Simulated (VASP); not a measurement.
# Li (Fm-3m) in VASP: relaxation of cell and atoms with PBEsol

Aim: the relaxation of cell and atoms of Li with PBEsol.

Program: VASP 6.6.1. These are calculated values, not measurements. Logs are shortened: lines on timing, memory, paths and dates and some standing lists are left out, and cuts for length are marked.

**1. The cell of the first run**

Symmetry: Fm-3m, No. 225, cubic system. Conventional cell: a = 4.321 Å, b = 4.321 Å, c = 4.321 Å, α = 90.00°, β = 90.00°, γ = 90.00°. Li (site symmetry m-3m) has 12 Li at 3.06 Å within 4.0 Å.

This isn't the form of Li at room conditions, which is bcc.

**2. Relaxation of cell and atoms, PBEsol**

Contents of INCAR:

```
SYSTEM = Li
PREC = Accurate
ENCUT = 750
EDIFF = 1E-7
ISMEAR = -1
SIGMA = 0.05
LREAL = .FALSE.
LASPH = .TRUE.
NELM = 120
ALGO = Normal
ISIF = 3
LWAVE = .FALSE.
LCHARG = .FALSE.
GGA = PS
IBRION = 2
NSW = 60
EDIFFG = -0.005
GGA_COMPAT = .FALSE.
NELMIN = 4
```

Contents of KPOINTS:

```
regular mesh
0
G
  16 16 16
  0 0 0
```

Contents of POSCAR:

```
Li
1.0
    0.0000000000      2.1605931156      2.1605931156
    2.1605931156      0.0000000000      2.1605931156
    2.1605931156      2.1605931156      0.0000000000
Li
1
Direct
    0.0000000000      0.0000000000      0.0000000000
```

Potentials or basis: VASP PAW PBE potentials, release 64 (Li_sv).

The run is started by

```bash
cat potpaw_PBE.64/Li_sv/POTCAR > POTCAR
mpirun -np 1 vasp_std > vasp.out
```

OUTCAR:

```text
SYSTEM = Li
   PREC = Accurate
   ENCUT = 750
   EDIFF = 1E-7
   ISMEAR = -1
   LREAL = .FALSE.
   LASPH = .TRUE.
   NELM = 120
   ISIF = 3
   GGA = PS
   IBRION = 2
   NSW = 60
   EDIFFG = -0.005
   NELMIN = 4

 ion  position               nearest neighbor table
   1  0.000  0.000  0.000-

  LATTYP: Found a face centered cubic cell.
 ALAT       =     4.3211862312

  Lattice vectors:

 A1 = (   0.0000000000,   2.1605931156,   2.1605931156)
 A2 = (   2.1605931156,   0.0000000000,   2.1605931156)
 A3 = (   2.1605931156,   2.1605931156,   0.0000000000)

Analysis of symmetry for initial positions (statically):
=====================================================================
 Subroutine PRICEL returns:
 Original cell was already a primitive cell.

 Routine SETGRP: Setting up the symmetry group for a
 face centered cubic supercell.

 Subroutine GETGRP returns: Found 48 space group operations
 (whereof 48 operations were pure point group operations)
 out of a pool of 48 trial point group operations.

The static configuration has the point symmetry O_h .

Analysis of symmetry for dynamics (positions and initial velocities):
=====================================================================
 Subroutine PRICEL returns:
 Original cell was already a primitive cell.

 Routine SETGRP: Setting up the symmetry group for a
 face centered cubic supercell.

 Subroutine GETGRP returns: Found 48 space group operations
 (whereof 48 operations were pure point group operations)
 out of a pool of 48 trial point group operations.

The dynamic configuration has the point symmetry O_h .

 Subroutine INISYM returns: Found 48 space group operations
 (whereof 48 operations are pure point group operations),
 and found     1 'primitive' translations

----------------------------------------------------------------------------------------

                                     Primitive cell

  volume of cell :      20.1720

  direct lattice vectors                    reciprocal lattice vectors
     0.000000000  2.160593116  2.160593116    -0.231417936  0.231417936  0.231417936
     2.160593116  0.000000000  2.160593116     0.231417936 -0.231417936  0.231417936
     2.160593116  2.160593116  0.000000000     0.231417936  0.231417936 -0.231417936

  length of vectors
     3.055540087  3.055540087  3.055540087     0.400827623  0.400827623  0.400827623

[... 88 lines left out ...]
   PSTRESS=    0.0 pullay stress
   NELECT =       3.0000    total number of electrons
   NUPDOWN=      -1.0000    fix difference up-down
   EMIN   =  10.00;   EMAX   =-10.00  energy-range for DOS
   EFERMI =   0.00;   METHOD = LEGACY
   ISMEAR =    -1;   SIGMA  =   0.05  broadening in eV -4-tet -1-fermi 0-gaus
   EFERMI_NEDOS =   21; number of points for ismear=-14 and -15
   IALGO  =     38    algorithm
   IMIX   =      4    mixing-type and parameters
     AMIX     =   0.40;   BMIX     =  1.00
     AMIX_MAG =   1.60;   BMIX_MAG =  1.00
  volume/ion in A,a.u.               =      20.17       136.13
  Fermi-wavevector in a.u.,A,eV,Ry     =   0.867359  1.639071 10.235823  0.752312
  Thomas-Fermi vector in A             =   1.985882
   LORBIT       =      0    0 simple, 1 ext, 2 COOP (PROOUT), +10 PAW based schemes
   GGA     = PS    functional components
   LHFCALC =     F    Hartree Fock is set to
   AEXX    =    0.0000 exact exchange contribution
   IVDW    =     0    specifies the selected vdW correction
   LEPSILON=     F    determine dielectric tensor
   LRPA    =     F    only Hartree local field effects (RPA)
 conjugate gradient relaxation of ions
 non-spin polarized calculation
  energy-cutoff  :      750.00
  volume of cell :       20.17
 maximum number of plane-waves:       960
   NGX = 13   NGY = 13   NGZ = 13

--------------------------------------- Ionic step        1  -------------------------------------------

 number of electron       2.9999999 magnetization

 Free energy of the ion-electron system (eV)
  ---------------------------------------------------
  ext. energy  EPLUGINS =         0.00000000
  ---------------------------------------------------
  free energy    TOTEN  =        -1.97200468 eV

  energy without entropy =       -1.96843737  energy(sigma->0) =       -1.97022103

------------------------ aborting loop because EDIFF is reached ----------------------------------------

  FORCE on cell =-STRESS in cart. coord.  units (eV):
  Direction    XX          YY          ZZ          XY          YZ          ZX
  --------------------------------------------------------------------------------------
  -------------------------------------------------------------------------------------
  Total       -0.0150807     -0.0150807     -0.0150807      0.0000000      0.0000000     -0.0000000
  in kB       -1.1977953     -1.1977953     -1.1977953      0.0000000      0.0000000     -0.0000000
  external PRESSURE =      -1.1977953 kB  Pullay stress =       0.0000000 kB
[... 57 lines left out ...]
--------------------------------------- Ionic step        3  -------------------------------------------

 number of electron       3.0000000 magnetization

 Free energy of the ion-electron system (eV)
  ---------------------------------------------------
  ext. energy  EPLUGINS =         0.00000000
  ---------------------------------------------------
  free energy    TOTEN  =        -1.97206657 eV

  energy without entropy =       -1.96850687  energy(sigma->0) =       -1.97028672

 E-fermi :   0.6414     XC(G=0):  -7.0497

 val. band max:        0.6393140614   @ k =   0.5000   0.0000   0.0000
 cond. band min:       0.6665941922   @ k =   0.4375   0.3125   0.0000
 fundamental gap:      0.0272801308
 Fermi energy:         0.6413562718

 k-point     1 :       0.0000    0.0000    0.0000
  band No.  band energies     occupation
      1     -45.2185      2.00000
      2      -2.9213      2.00000
      3      15.1684      0.00000
      4      15.1684      0.00000
      5      15.1684      0.00000
[... 177 lines left out ...]
 k-point    24 :      -0.0625    0.0625    0.0000
  band No.  band energies     occupation
      1     -45.2165      2.00000
      2      -2.7338      2.00000
      3      13.7039      0.00000
      4      13.9523      0.00000
      5      15.2400      0.00000

 [... further k-points ...]

------------------------ aborting loop because EDIFF is reached ----------------------------------------

  FORCE on cell =-STRESS in cart. coord.  units (eV):
  Direction    XX          YY          ZZ          XY          YZ          ZX
  --------------------------------------------------------------------------------------
  -------------------------------------------------------------------------------------
  Total       -0.0002247     -0.0002247     -0.0002247      0.0000000      0.0000000      0.0000000
  in kB       -0.0179919     -0.0179919     -0.0179919      0.0000000      0.0000000      0.0000000
  external PRESSURE =      -0.0179919 kB  Pullay stress =       0.0000000 kB
[... 16 lines left out ...]
  FREE ENERGIE OF THE ION-ELECTRON SYSTEM (eV)
  ---------------------------------------------------
  free  energy   TOTEN  =        -1.9720665711 eV

  energy  without entropy=       -1.9685068719  energy(sigma->0) =       -1.97028672

 reached required accuracy - stopping structural energy minimisation
```

OSZICAR:

```text
N       E                     dE             d eps       ncg     rms          rms(c)
DAV:   1     0.910720294816E+00    0.91072E+00   -0.86224E+02  1455   0.528E+02
DAV:   2    -0.180468128039E+01   -0.27154E+01   -0.25611E+01  2035   0.625E+01
[... 20 lines left out ...]
DAV:   1    -0.197211228396E+01   -0.79351E-04   -0.24689E-03  1885   0.546E-01    0.104E-01
DAV:   2    -0.197210800124E+01    0.42827E-05   -0.50697E-04  1820   0.245E-01    0.734E-02
DAV:   3    -0.197207351698E+01    0.34484E-04   -0.13714E-04  2530   0.894E-02    0.355E-02
DAV:   4    -0.197206542320E+01    0.80938E-05   -0.17492E-05  2330   0.415E-02    0.286E-03
DAV:   5    -0.197206608773E+01   -0.66453E-06   -0.14444E-06  1545   0.124E-02    0.120E-03
DAV:   6    -0.197206661422E+01   -0.52649E-06   -0.70196E-08   825   0.300E-03    0.218E-04
DAV:   7    -0.197206657110E+01    0.43124E-07   -0.17718E-08   735   0.196E-03
   3 F= -.19720666E+01 E0= -.19702867E+01  d E =-.618880E-04
```

CONTCAR:

```text
Li
   1.00000000000000
     0.0000000000000000    2.1546979041437999    2.1546979041437999
     2.1546979041437999    0.0000000000000000    2.1546979041437999
     2.1546979041437999    2.1546979041437999   -0.0000000000000000
  Li
     1
Direct
     0.0000000000000000    0.0000000000000000    0.0000000000000000

  0.00000000E+00  0.00000000E+00  0.00000000E+00
```

Wall time 45 s (1 thread of Intel Xeon 8481C, shared host); peak memory 0.16 GiB.

Results:

| Property | Result |
| --- | --- |
| Free energy | -1.9721 eV |
| Relaxed volume | 20.01 Å³/atom |
| Relaxed cell | a = 3.047 Å, b = 3.047 Å, c = 3.047 Å, α = 60.00°, β = 60.00°, γ = 60.00° |
| Space group after relaxing (to 0.1 Å) | Fm-3m (No. 225) |
| Energy gained by relaxing | 0.1 meV/atom |
| Ionic steps | 3 |
| Pressure after relaxing | 0.0 GPa |
| Band gap on the k mesh | zero (an odd number of electrons rules out a gap without spin polarisation) |

Final structure:
```xyz
1
Lattice="0.0000 2.1547 2.1547 2.1547 0.0000 2.1547 2.1547 2.1547 0.0000" Properties=species:S:1:pos:R:3 pbc="T T T"
Li    0.0000    0.0000    0.0000
```

Caveat: the PAW data sets were made with another functional, which shifts forces and pressure a little.

The gap in the log of VASP goes by the Fermi energy; the results here count the filled bands.